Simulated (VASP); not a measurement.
# SrB (P4/nmm) in VASP: further runs

SrB is run at these levels: PBE; tasks: single point, relaxation of cell and atoms.

All numbers are computed with VASP 6.6.1; they aren't measurements. Logs are shortened: lines on timing, memory, paths and dates and some standing lists are left out, and cuts for length are marked.

## Step 1: The cell of the first run

Symmetry: P4/nmm, No. 129, tetragonal system. Conventional cell: a = 3.846 Å, b = 3.846 Å, c = 4.928 Å, α = 90.00°, β = 90.00°, γ = 90.00°. Within 3.0 Å of Sr (site symmetry 4mm) lie 4 B at 2.25 Å. Within 3.0 Å of B (site symmetry -4m2) lie 4 Sr at 2.25 Å and 4 B at 2.72 Å.

The cell was generated, and may not be a known phase.

## Step 2: Single point, PBE

INCAR

```
SYSTEM = SrB
ALGO = Normal
EDIFF = 1E-6
ENCUT = 520
GGA = PE
ISIF = 2
ISMEAR = 0
LASPH = .TRUE.
LCHARG = .FALSE.
LREAL = .FALSE.
LWAVE = .FALSE.
NBANDS = 21
NELM = 100
PREC = Accurate
SIGMA = 0.1
```

KPOINTS

```
k-points
0
G
  4 4 4
  0 0 0
```

POSCAR

```
SrB
1.0
    3.8461404900      0.0000000000      0.0000000000
    0.0000000000      3.8461404900      0.0000000000
    0.0000000000      0.0000000000      4.9284890800
Sr B
2 2
Direct
    0.0000000000      0.5000000000      0.2353738500
    0.5000000000      0.0000000000      0.7646261500
    0.5000000000      0.5000000000      0.0000000000
    0.0000000000      0.0000000000      0.0000000000
```

Potentials or basis: VASP PAW PBE potentials, release 64 (Sr_sv, B).

Launch:

```
> cat potpaw_PBE.64/Sr_sv/POTCAR potpaw_PBE.64/B/POTCAR > POTCAR
> mpirun -np 1 vasp_std > vasp.out
```

OUTCAR:

```text
SYSTEM = SrB
   EDIFF = 1E-6
   ENCUT = 520
   GGA = PE
   ISIF = 2
   ISMEAR = 0
   LASPH = .TRUE.
   LREAL = .FALSE.
   NELM = 100
   PREC = Accurate

 ion  position               nearest neighbor table
   1  0.000  0.500  0.235-   3 2.25   4 2.25   4 2.25   3 2.25   2 3.57   2 3.57   2 3.57   2 3.57
                             2 3.77   2 3.77   2 3.77   2 3.77
   2  0.500  0.000  0.765-   3 2.25   4 2.25   3 2.25   4 2.25   1 3.57   1 3.57   1 3.57   1 3.57
                             1 3.77   1 3.77   1 3.77   1 3.77
   3  0.500  0.500  0.000-   1 2.25   2 2.25   2 2.25   1 2.25
   4  0.000  0.000  0.000-   1 2.25   2 2.25   1 2.25   2 2.25

  LATTYP: Found a simple tetragonal cell.
 ALAT       =     3.8461404900
 C/A-ratio  =     1.2814116106

  Lattice vectors:

 A1 = (   3.8461404900,   0.0000000000,   0.0000000000)
 A2 = (   0.0000000000,   3.8461404900,   0.0000000000)
 A3 = (   0.0000000000,   0.0000000000,   4.9284890800)

Analysis of symmetry for initial positions (statically):
=====================================================================
 Subroutine PRICEL returns:
 Original cell was already a primitive cell.

 Routine SETGRP: Setting up the symmetry group for a
 simple tetragonal supercell.

 Subroutine GETGRP returns: Found 16 space group operations
 (whereof  8 operations were pure point group operations)
 out of a pool of 16 trial point group operations.

The static configuration has the point symmetry D_2d.
 The point group associated with its full space group is D_4h.

Analysis of symmetry for dynamics (positions and initial velocities):
=====================================================================
 Subroutine PRICEL returns:
 Original cell was already a primitive cell.

 Routine SETGRP: Setting up the symmetry group for a
 simple tetragonal supercell.

 Subroutine GETGRP returns: Found 16 space group operations
 (whereof  8 operations were pure point group operations)
 out of a pool of 16 trial point group operations.

The dynamic configuration has the point symmetry D_2d.
 The point group associated with its full space group is D_4h.

 Subroutine INISYM returns: Found 16 space group operations
 (whereof  8 operations are pure point group operations),
 and found     1 'primitive' translations

----------------------------------------------------------------------------------------

                                     Primitive cell

  volume of cell :      72.9061

  direct lattice vectors                    reciprocal lattice vectors
     3.846140490  0.000000000  0.000000000     0.260000903  0.000000000  0.000000000
     0.000000000  3.846140490  0.000000000     0.000000000  0.260000903  0.000000000
     0.000000000  0.000000000  4.928489080     0.000000000  0.000000000  0.202901941

  length of vectors
     3.846140490  3.846140490  4.928489080     0.260000903  0.260000903  0.202901941

  position of ions in fractional coordinates (direct lattice)
     0.000000000  0.500000000  0.235373850
     0.500000000  0.000000000  0.764626150
     0.500000000  0.500000000  0.000000000
     0.000000000  0.000000000  0.000000000

  ion indices of the primitive-cell ions
   primitive index   ion index
                 1           1
                 2           2
                 3           3
                 4           4

----------------------------------------------------------------------------------------

 KPOINTS: k-points

Automatic generation of k-mesh.
 Grid dimensions read from file:
 generate k-points for:    4    4    4

 Generating k-lattice:

  Cartesian coordinates                     Fractional coordinates (reciprocal lattice)
     0.065000226  0.000000000  0.000000000     0.250000000  0.000000000  0.000000000
     0.000000000  0.065000226  0.000000000     0.000000000  0.250000000  0.000000000
     0.000000000  0.000000000  0.050725485     0.000000000  0.000000000  0.250000000

  Length of vectors
     0.065000226  0.065000226  0.050725485

  Shift w.r.t. Gamma in fractional coordinates (k-lattice)
     0.000000000  0.000000000  0.000000000

 Subroutine IBZKPT returns following result:
 ===========================================

 Found     18 irreducible k-points:

 Following reciprocal coordinates:
            Coordinates               Weight
  0.000000  0.000000  0.000000      1.000000
  0.250000  0.000000  0.000000      4.000000
  0.500000  0.000000  0.000000      2.000000
  0.250000  0.250000  0.000000      4.000000
  0.500000  0.250000  0.000000      4.000000
  0.500000  0.500000  0.000000      1.000000
[... 10 lines left out ...]
  0.500000  0.250000  0.500000      4.000000
  0.500000  0.500000  0.500000      1.000000
   k-points           NKPTS =     18   k-points in BZ     NKDIM =     18   number of bands    NBANDS=     21
   number of dos      NEDOS =    301   number of ions     NIONS =      4
   total plane-waves  NPLWV =  36000
   dimension x,y,z NGX =    30 NGY =   30 NGZ =   40
   dimension x,y,z NGXF=    60 NGYF=   60 NGZF=   80
   ions per type =               2   2
   NGX,Y,Z   is equivalent  to a cutoff of  12.97, 12.97, 13.49 a.u.
   NGXF,Y,Z  is equivalent  to a cutoff of  25.93, 25.93, 26.99 a.u.
 SYSTEM =  SrB
   PREC   = accura    normal or accurate (medium, high low for compatibility)
   ISTART =      0    job   : 0-new  1-cont  2-samecut
   ICHARG =      2    charge: 1-file 2-atom 10-const
   ISPIN  =      1    spin polarized calculation?
   LNONCOLLINEAR =      F non collinear calculations
   LSORBIT =      F    spin-orbit coupling
   LASPH  =      T    aspherical Exc in radial PAW
   ENCUT  =  520.0 eV  38.22 Ry    6.18 a.u.   7.15  7.15  9.16*2*pi/ulx,y,z
   NELM   =    100;   NELMIN=  2; NELMDL= -5     # of ELM steps
   EDIFF  = 0.1E-05   stopping-criterion for ELM
   LREAL  =      F    real-space projection
   EDIFFG = 0.1E-04   stopping-criterion for IOM
   NSW    =      0    number of steps for IOM
   IBRION =     -1    ionic relax: 0-MD 1-quasi-New 2-CG
   NFREE  =      0    steps in history (QN), initial steepest desc. (CG)
   ISIF   =      2    stress and relaxation
   ISYM   =      2    0-nonsym 1-usesym 2-fastsym
   POTIM  = 0.5000    time-step for ionic-motion
   TEBEG  =    0.0;   TEEND  =   0.0 temperature during run
   PSTRESS=    0.0 pullay stress
   NELECT =      26.0000    total number of electrons
   NUPDOWN=      -1.0000    fix difference up-down
   EMIN   =  10.00;   EMAX   =-10.00  energy-range for DOS
   EFERMI =   0.00;   METHOD = LEGACY
   ISMEAR =     0;   SIGMA  =   0.10  broadening in eV -4-tet -1-fermi 0-gaus
   EFERMI_NEDOS =   21; number of points for ismear=-14 and -15
   IALGO  =     38    algorithm
   IMIX   =      4    mixing-type and parameters
     AMIX     =   0.40;   BMIX     =  1.00
     AMIX_MAG =   1.60;   BMIX_MAG =  1.00
  volume/ion in A,a.u.               =      18.23       123.00
  Fermi-wavevector in a.u.,A,eV,Ry     =   1.160944  2.193866 18.337808  1.347791
  Thomas-Fermi vector in A             =   2.297521
   LORBIT       =      0    0 simple, 1 ext, 2 COOP (PROOUT), +10 PAW based schemes
   GGA     = PE    functional components
   LHFCALC =     F    Hartree Fock is set to
   AEXX    =    0.0000 exact exchange contribution
   IVDW    =     0    specifies the selected vdW correction
   LEPSILON=     F    determine dielectric tensor
   LRPA    =     F    only Hartree local field effects (RPA)
 non-spin polarized calculation
 Gauss-broadening in eV      SIGMA  =   0.10
  energy-cutoff  :      520.00
  volume of cell :       72.91
 maximum number of plane-waves:      1996
 NGX is ok and might be reduce to    30

 number of electron      26.0000000 magnetization

 Free energy of the ion-electron system (eV)
  ---------------------------------------------------
  ext. energy  EPLUGINS =         0.00000000
  ---------------------------------------------------
  free energy    TOTEN  =        -6.51301868 eV

  energy without entropy =       -6.49009901  energy(sigma->0) =       -6.50155884

 E-fermi :   3.1952     XC(G=0):  -9.7642

 val. band max:        3.1716774526   @ k =   0.2500   0.2500   0.2500
 cond. band min:       3.2619287521   @ k =   0.5000   0.0000   0.2500
 fundamental gap:      0.0902512995
 Fermi energy:         3.1951783625

 k-point     1 :       0.0000    0.0000    0.0000
  band No.  band energies     occupation
      1     -30.3508      2.00000
      2     -30.1498      2.00000
      3     -13.3442      2.00000
      4     -12.8858      2.00000
      5     -12.8858      2.00000
      6     -12.2869      2.00000
[... 13 lines left out ...]
     20      10.1089      0.00000
     21      10.1670      0.00000

 k-point     2 :       0.2500    0.0000    0.0000
  band No.  band energies     occupation
      1     -30.3077      2.00000
      2     -30.1649      2.00000
      3     -13.2610      2.00000
      4     -13.1203      2.00000
      5     -12.7800      2.00000
      6     -12.5860      2.00000
[... 13 lines left out ...]
     20       9.3170      0.00000
     21       9.7056      0.00000

 k-point     3 :       0.5000    0.0000    0.0000
  band No.  band energies     occupation
      1     -30.2222      2.00000
      2     -30.2222      2.00000
      3     -13.2932      2.00000
      4     -13.2932      2.00000
      5     -12.6161      2.00000
      6     -12.6161      2.00000
[... 13 lines left out ...]
     20       8.6948      0.00000
     21      10.2343      0.00000
[... 313 lines left out ...]
 k-point    17 :       0.5000    0.2500    0.5000
  band No.  band energies     occupation
      1     -30.2068      2.00000
      2     -30.2068      2.00000
      3     -13.4188      2.00000
      4     -13.4188      2.00000
      5     -12.7938      2.00000
      6     -12.7938      2.00000
[... 13 lines left out ...]
     20       8.8971      0.00000
     21      10.3886      0.00000

 k-point    18 :       0.5000    0.5000    0.5000
  band No.  band energies     occupation
      1     -30.1925      2.00000
      2     -30.1925      2.00000
      3     -13.3453      2.00000
      4     -13.3453      2.00000
      5     -12.8138      2.00000
      6     -12.8138      2.00000
[... 13 lines left out ...]
     20       6.8721      0.00000
     21      10.5182      0.00000

------------------------ aborting loop because EDIFF is reached ----------------------------------------

  FORCE on cell =-STRESS in cart. coord.  units (eV):
  Direction    XX          YY          ZZ          XY          YZ          ZX
  --------------------------------------------------------------------------------------
  -------------------------------------------------------------------------------------
  Total       18.7911378     18.7911378     17.2014976      0.0000000      0.0000000      0.0000000
  in kB      412.9519991    412.9519991    378.0182395      0.0000000      0.0000000      0.0000000
  external PRESSURE =     401.3074126 kB  Pullay stress =       0.0000000 kB

 VOLUME and BASIS-vectors are now :
 -----------------------------------------------------------------------------
  energy-cutoff  :      520.00
  volume of cell :       72.91
      direct lattice vectors                 reciprocal lattice vectors
     3.846140490  0.000000000  0.000000000     0.260000903  0.000000000  0.000000000
     0.000000000  3.846140490  0.000000000     0.000000000  0.260000903  0.000000000
     0.000000000  0.000000000  4.928489080     0.000000000  0.000000000  0.202901941

 POSITION                                       TOTAL-FORCE (eV/Angst)
 -----------------------------------------------------------------------------------
      0.00000      1.92307      1.16004         0.000000     -0.000000      7.566180
      1.92307      0.00000      3.76845        -0.000000     -0.000000     -7.566180
      1.92307      1.92307      0.00000         0.000000      0.000000      0.000000
      0.00000      0.00000      0.00000         0.000000     -0.000000      0.000000
 -----------------------------------------------------------------------------------
    total drift:                                0.000000      0.000000      0.000000

  FREE ENERGIE OF THE ION-ELECTRON SYSTEM (eV)
  ---------------------------------------------------
  free  energy   TOTEN  =        -6.5130186765 eV

  energy  without entropy=       -6.4900990123  energy(sigma->0) =       -6.50155884
```

Wall time 13 s (1 thread of Intel Xeon 6975P-C (Granite Rapids), shared host); peak memory 0.18 GiB.

What came out:

| Property | Result |
| --- | --- |
| Free energy | -6.5130 eV |
| Pressure | 40.1 GPa |
| Largest force | 7.566 eV/Å |
| Band gap on the k mesh | zero (bands 13 and 14 overlap by 3.09 eV) |

Forces on the atoms (eV/Å):
```
Sr   0.000  0.000  7.566
Sr   0.000  0.000 -7.566
B    0.000  0.000  0.000
B    0.000  0.000  0.000
```

Caveat: the k points lie up to 0.41 Å⁻¹ apart, too coarse for converged energies and pressures of a metal; forces of over 1 eV/Å act on the atoms, so gaps and moduli don't describe the material at rest.

(Continued in part 2 of 2.)

The gap in the log of VASP goes by the Fermi energy; the results here count the filled bands.